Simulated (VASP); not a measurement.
# AlGaN2 (P1) in VASP: notebook, part 2 of 2

VASP 6.6.1.

## (4) Single point, LDA (atoms moved at random and the cell strained at random)

INCAR

```
ALGO = Normal
EDIFF = 1E-6
ENCUT = 600
GGA = CA
GGA_COMPAT = False
ISIF = 2
ISMEAR = 0
LASPH = True
LCHARG = True
LELF = True
LREAL = False
LVHAR = True
LWAVE = False
NBANDS = 21
NELM = 120
PREC = Accurate
SIGMA = 0.05
```

KPOINTS

```
k-points
0
Gamma
  8 8 6
```

POSCAR

```
AlGaN2
1.0
    3.0273920267      0.0177201228     -0.0500080324
    0.0177201228      3.2837594945      0.0857410317
   -0.0703793147      0.1206685160      4.2825320049
Al Ga N
1 1 2
Direct
    0.4934893235      0.5208427105      0.5073932393
    0.0267904039     -0.0366315948     -0.0140232834
    0.5147032192      0.0046984094      0.7346397897
   -0.0349829466      0.5110904749      0.2719902544
```

Potentials or basis: VASP PAW LDA potentials, release 64 (Al, Ga_d, N).

On the command line:

```bash
$ cat potpaw_LDA.64/Al/POTCAR potpaw_LDA.64/Ga_d/POTCAR potpaw_LDA.64/N/POTCAR > POTCAR
$ mpirun -np 1 vasp_std > vasp.out
```

OUTCAR:

```text
EDIFF = 1E-6
   ENCUT = 600
   GGA = CA
   ISIF = 2
   ISMEAR = 0
   LASPH = True
   LREAL = False
   NELM = 120
   PREC = Accurate

 ion  position               nearest neighbor table
   1  0.493  0.521  0.507-   4 1.78   4 1.86   3 1.91   3 1.91   2 2.92   2 2.96   2 3.01   2 3.07
                             2 3.08   2 3.11
   2  0.027  0.963  0.986-   3 1.86   3 1.86   4 1.89   4 2.24   1 2.92   1 2.96   1 3.01   1 3.07
                             1 3.08   1 3.11
   3  0.515  0.005  0.735-   2 1.86   2 1.86   1 1.91   1 1.91
   4  0.965  0.511  0.272-   1 1.78   1 1.86   2 1.89   2 2.24

  LATTYP: Found a triclinic cell.
 ALAT       =     5.2560403843
 B/A-ratio  =     0.6249812092
 C/A-ratio  =     0.5760718448
 COS(alpha) =     0.0108127422
 COS(beta)  =     0.0334684647
 COS(gamma) =     0.5808365934

  Lattice vectors:

 A1 = (   0.0880994375,   3.1630909785,  -4.1967909732)
 A2 = (   0.0177201228,   3.2837594945,   0.0857410317)
 A3 = (   3.0273920267,   0.0177201228,  -0.0500080324)

Analysis of symmetry for initial positions (statically):
=====================================================================
 Subroutine PRICEL returns:
 Original cell was already a primitive cell.

 Routine SETGRP: Setting up the symmetry group for a
 triclinic supercell.

 Subroutine GETGRP returns: Found  1 space group operations
 (whereof  1 operations were pure point group operations)
 out of a pool of  2 trial point group operations.

The static configuration has the point symmetry C_1 .

Analysis of symmetry for dynamics (positions and initial velocities):
=====================================================================
 Subroutine PRICEL returns:
 Original cell was already a primitive cell.

 Routine SETGRP: Setting up the symmetry group for a
 triclinic supercell.

 Subroutine GETGRP returns: Found  1 space group operations
 (whereof  1 operations were pure point group operations)
 out of a pool of  2 trial point group operations.

The dynamic configuration has the point symmetry C_1 .

 Subroutine INISYM returns: Found  1 space group operations
 (whereof  1 operations are pure point group operations),
 and found     1 'primitive' translations

----------------------------------------------------------------------------------------

                                     Primitive cell

  volume of cell :      42.5292

  direct lattice vectors                    reciprocal lattice vectors
     3.027392027  0.017720123 -0.050008032     0.330419182 -0.001926239  0.005484398
     0.017720123  3.283759494  0.085741032    -0.001926239  0.304764443 -0.008618976
    -0.070379315  0.120668516  4.282532005     0.003896940 -0.006124215  0.233743324

  length of vectors
     3.027856881  3.284926475  4.284809740     0.330470309  0.304892379  0.233856010

  position of ions in fractional coordinates (direct lattice)
     0.493489324  0.520842710  0.507393239
     0.026790404  0.963368405  0.985976717
     0.514703219  0.004698409  0.734639790
     0.965017053  0.511090475  0.271990254

  ion indices of the primitive-cell ions
   primitive index   ion index
                 1           1
                 2           2
                 3           3
                 4           4

----------------------------------------------------------------------------------------

 KPOINTS: k-points

Automatic generation of k-mesh.
 Grid dimensions read from file:
 generate k-points for:    8    8    6

 Generating k-lattice:

  Cartesian coordinates                     Fractional coordinates (reciprocal lattice)
     0.041302398 -0.000240780  0.000685550     0.125000000 -0.000000000 -0.000000000
    -0.000240780  0.038095555 -0.001077372    -0.000000000  0.125000000 -0.000000000
     0.000649490 -0.001020702  0.038957221    -0.000000000  0.000000000  0.166666667

  Length of vectors
     0.041308789  0.038111547  0.038976002

  Shift w.r.t. Gamma in fractional coordinates (k-lattice)
     0.000000000  0.000000000  0.000000000

 Subroutine IBZKPT returns following result:
 ===========================================

 Found    196 irreducible k-points:

 Following reciprocal coordinates:
            Coordinates               Weight
  0.000000  0.000000  0.000000      1.000000
  0.125000  0.000000 -0.000000      2.000000
  0.250000  0.000000 -0.000000      2.000000
  0.375000  0.000000 -0.000000      2.000000
  0.500000  0.000000 -0.000000      1.000000
 -0.000000  0.125000  0.000000      2.000000
[... 16 lines left out ...]
  0.125000  0.375000  0.000000      2.000000
  0.250000  0.375000  0.000000      2.000000
 [... further k-points ...]
   k-points           NKPTS =    196   k-points in BZ     NKDIM =    196   number of bands    NBANDS=     21
   number of dos      NEDOS =    301   number of ions     NIONS =      4
   total plane-waves  NPLWV =  24192
   dimension x,y,z NGX =    24 NGY =   28 NGZ =   36
   dimension x,y,z NGXF=    48 NGYF=   56 NGZF=   72
   ions per type =               1   1   2
   NGX,Y,Z   is equivalent  to a cutoff of  13.18, 14.17, 13.97 a.u.
   NGXF,Y,Z  is equivalent  to a cutoff of  26.35, 28.34, 27.94 a.u.
 SYSTEM =  unknown system
   PREC   = accura    normal or accurate (medium, high low for compatibility)
   ISTART =      0    job   : 0-new  1-cont  2-samecut
   ICHARG =      2    charge: 1-file 2-atom 10-const
   ISPIN  =      1    spin polarized calculation?
   LNONCOLLINEAR =      F non collinear calculations
   LSORBIT =      F    spin-orbit coupling
   LASPH  =      T    aspherical Exc in radial PAW
   ENCUT  =  600.0 eV  44.10 Ry    6.64 a.u.   6.05  6.56  8.56*2*pi/ulx,y,z
   NELM   =    120;   NELMIN=  2; NELMDL= -5     # of ELM steps
   EDIFF  = 0.1E-05   stopping-criterion for ELM
   LREAL  =      F    real-space projection
   EDIFFG = 0.1E-04   stopping-criterion for IOM
   NSW    =      0    number of steps for IOM
   IBRION =     -1    ionic relax: 0-MD 1-quasi-New 2-CG
   NFREE  =      0    steps in history (QN), initial steepest desc. (CG)
   ISIF   =      2    stress and relaxation
   ISYM   =      2    0-nonsym 1-usesym 2-fastsym
   POTIM  = 0.5000    time-step for ionic-motion
   TEBEG  =    0.0;   TEEND  =   0.0 temperature during run
   PSTRESS=    0.0 pullay stress
   NELECT =      26.0000    total number of electrons
   NUPDOWN=      -1.0000    fix difference up-down
   EMIN   =  10.00;   EMAX   =-10.00  energy-range for DOS
   EFERMI =   0.00;   METHOD = LEGACY
   ISMEAR =     0;   SIGMA  =   0.05  broadening in eV -4-tet -1-fermi 0-gaus
   EFERMI_NEDOS =   21; number of points for ismear=-14 and -15
   IALGO  =     38    algorithm
   IMIX   =      4    mixing-type and parameters
     AMIX     =   0.40;   BMIX     =  1.00
     AMIX_MAG =   1.60;   BMIX_MAG =  1.00
  volume/ion in A,a.u.               =      10.63        71.75
  Fermi-wavevector in a.u.,A,eV,Ry     =   1.389431  2.625643 26.266291  1.930518
  Thomas-Fermi vector in A             =   2.513462
   LORBIT       =      0    0 simple, 1 ext, 2 COOP (PROOUT), +10 PAW based schemes
   GGA     = CA    functional components
   LHFCALC =     F    Hartree Fock is set to
   AEXX    =    0.0000 exact exchange contribution
   IVDW    =     0    specifies the selected vdW correction
   LEPSILON=     F    determine dielectric tensor
   LRPA    =     F    only Hartree local field effects (RPA)
 non-spin polarized calculation
 Gauss-broadening in eV      SIGMA  =   0.05
  energy-cutoff  :      600.00
  volume of cell :       42.53
 maximum number of plane-waves:      1442
   NGX = 13   NGY = 13   NGZ = 17

 number of electron      26.0000001 magnetization

 Free energy of the ion-electron system (eV)
  ---------------------------------------------------
  ext. energy  EPLUGINS =         0.00000000
  ---------------------------------------------------
  free energy    TOTEN  =       -29.67448923 eV

  energy without entropy =      -29.67448923  energy(sigma->0) =      -29.67448923

 E-fermi :   5.9337     XC(G=0): -11.8435

 val. band max:        5.7048238712   @ k =   0.0000   0.0000   0.0000
 cond. band min:       8.3421955093   @ k =   0.5000   0.5000   0.0000
 fundamental gap:      2.6373716381
 Fermi energy:         5.9336785996

 k-point     1 :       0.0000    0.0000    0.0000
  band No.  band energies     occupation
      1     -10.0987      2.00000
      2      -8.4881      2.00000
      3      -7.6323      2.00000
      4      -7.5569      2.00000
      5      -7.5053      2.00000
      6      -7.3801      2.00000
[... 550 lines left out ...]
      5      -7.4719      2.00000
      6      -6.9421      2.00000
[... 13 lines left out ...]
     20      17.6568      0.00000
     21      18.8846      0.00000

 [... further k-points ...]
[... 5 lines left out ...]
  --------------------------------------------------------------------------------------
  -------------------------------------------------------------------------------------
  Total        5.7751584     -3.2949745      2.2735752     -0.2578424     -2.4791347      0.0898217
  in kB      217.5641877   -124.1296627     85.6510777     -9.7135474    -93.3950028      3.3838018
  external PRESSURE =      59.6952009 kB  Pullay stress =       0.0000000 kB

 VOLUME and BASIS-vectors are now :
 -----------------------------------------------------------------------------
  energy-cutoff  :      600.00
  volume of cell :       42.53
      direct lattice vectors                 reciprocal lattice vectors
     3.027392027  0.017720123 -0.050008032     0.330419182 -0.001926239  0.005484398
     0.017720123  3.283759494  0.085741032    -0.001926239  0.304764443 -0.008618976
    -0.070379315  0.120668516  4.282532005     0.003896940 -0.006124215  0.233743324

 POSITION                                       TOTAL-FORCE (eV/Angst)
 -----------------------------------------------------------------------------------
      1.46751      1.78029      2.19291        -0.903089     -0.538065     -0.017265
      0.02878      3.28292      4.30374        -0.499243      1.143623      1.743756
      1.50659      0.11320      3.12078        -0.405485      0.056744     -0.463831
      2.91140      1.72822      1.16037         1.807818     -0.662302     -1.262660
 -----------------------------------------------------------------------------------
    total drift:                               -0.000639     -0.000359     -0.000591

  FREE ENERGIE OF THE ION-ELECTRON SYSTEM (eV)
  ---------------------------------------------------
  free  energy   TOTEN  =       -29.6744892306 eV

  energy  without entropy=      -29.6744892306  energy(sigma->0) =      -29.67448923
```

OSZICAR:

```text
N       E                     dE             d eps       ncg     rms          rms(c)
DAV:   1     0.199507777189E+03    0.19951E+03   -0.13777E+04  8812   0.206E+03
DAV:   2    -0.988732872848E+01   -0.20940E+03   -0.19528E+03  8880   0.463E+02
DAV:   3    -0.340676661178E+02   -0.24180E+02   -0.23849E+02  9671   0.118E+02
DAV:   4    -0.347385397343E+02   -0.67087E+00   -0.66957E+00  9982   0.207E+01
DAV:   5    -0.347502749253E+02   -0.11735E-01   -0.11734E-01  9600   0.270E+00    0.120E+01
DAV:   6    -0.297629754462E+02    0.49873E+01   -0.16454E+01 12643   0.572E+01    0.405E+00
DAV:   7    -0.297424279750E+02    0.20547E-01   -0.10636E+00  9017   0.841E+00    0.271E+00
DAV:   8    -0.296832432453E+02    0.59185E-01   -0.18983E-01 10479   0.415E+00    0.726E-01
DAV:   9    -0.296745280059E+02    0.87152E-02   -0.29210E-02 12295   0.259E+00    0.344E-01
DAV:  10    -0.296746338187E+02   -0.10581E-03   -0.66334E-03  9475   0.625E-01    0.128E-01
DAV:  11    -0.296744872276E+02    0.14659E-03   -0.62264E-04  9430   0.229E-01    0.230E-02
DAV:  12    -0.296744890435E+02   -0.18158E-05   -0.21765E-05  9574   0.404E-02    0.106E-02
DAV:  13    -0.296744892306E+02   -0.18718E-06   -0.17912E-06  7229   0.145E-02
   1 F= -.29674489E+02 E0= -.29674489E+02  d E =-.585712E-13
```

stdout:

```text
POSCAR found type information on POSCAR AlGaN
 POSCAR found :  3 types and       4 ions
 scaLAPACK will be used
 LDA part: xc-table for (Slater(with rela. corr.)+CA(PZ))
 , standard interpolation
 POSCAR, INCAR and KPOINTS ok, starting setup
 FFT: planning ... GRIDC
 FFT: planning ... GRID_SOFT
 FFT: planning ... GRID
 WAVECAR not read
 entering main loop
```

Wall time 1.8 min (1 thread of Intel Xeon 6975P-C, shared host); peak memory 0.32 GiB.

Results:

```
Free energy            : -29.6745 eV
Pressure               : 6.0 GPa
Largest force          : 2.302 eV/Å
Band gap on the k mesh : 2.64 eV, indirect (least direct gap 2.74 eV)
```

Forces in eV/Å, atoms in the order of the input:
```
Al  -0.903 -0.538 -0.017
Ga  -0.499  1.144  1.744
N   -0.405  0.057 -0.464
N    1.808 -0.662 -1.263
```

Stress tensor (GPa, compression positive):
```
 21.76  -0.97   0.34
 -0.97 -12.41  -9.34
  0.34  -9.34   8.57
```

Levels at points of the mesh, in eV from the valence-band top:
```
           k point  band 9  band 10  band 11  band 12  band 13  band 14  band 15  band 16  band 17  band 18
(0.00, 0.00, 0.00)   -3.13    -2.16    -0.39    -0.16     0.00     2.74     3.27     7.36    10.10    11.61
(0.50, 0.00, 0.00)   -4.34    -3.13    -2.57    -1.72    -0.57     6.24     7.04     7.24     7.60    10.09
(0.00, 0.50, 0.00)   -4.56    -3.17    -2.75    -1.07    -0.75     6.30     7.04     8.08     8.92    10.98
(0.50, 0.50, 0.00)   -5.32    -2.66    -2.37    -2.03    -1.79     2.64     3.65     6.45     8.71    12.26
(0.00, 0.00, 0.50)   -2.69    -2.32    -1.24    -1.16    -1.06     5.01     5.36     7.85     9.00    11.05
(0.50, 0.00, 0.50)   -6.12    -1.69    -1.26    -0.69    -0.31     4.63     5.99     8.62     8.90     9.38
(0.00, 0.50, 0.50)   -6.65    -1.08    -0.83    -0.53    -0.17     5.28     6.68     8.64     9.25    10.76
(0.50, 0.50, 0.50)   -4.74    -3.90    -3.60    -3.29    -3.11     5.65     6.41     8.85    10.16    11.40
```

Caveat: the cell differs from its parent crystal (atoms moved at random and the cell strained at random); forces of over 1 eV/Å act on the atoms, so gaps and moduli don't describe the material at rest. A k mesh can miss the band edges.
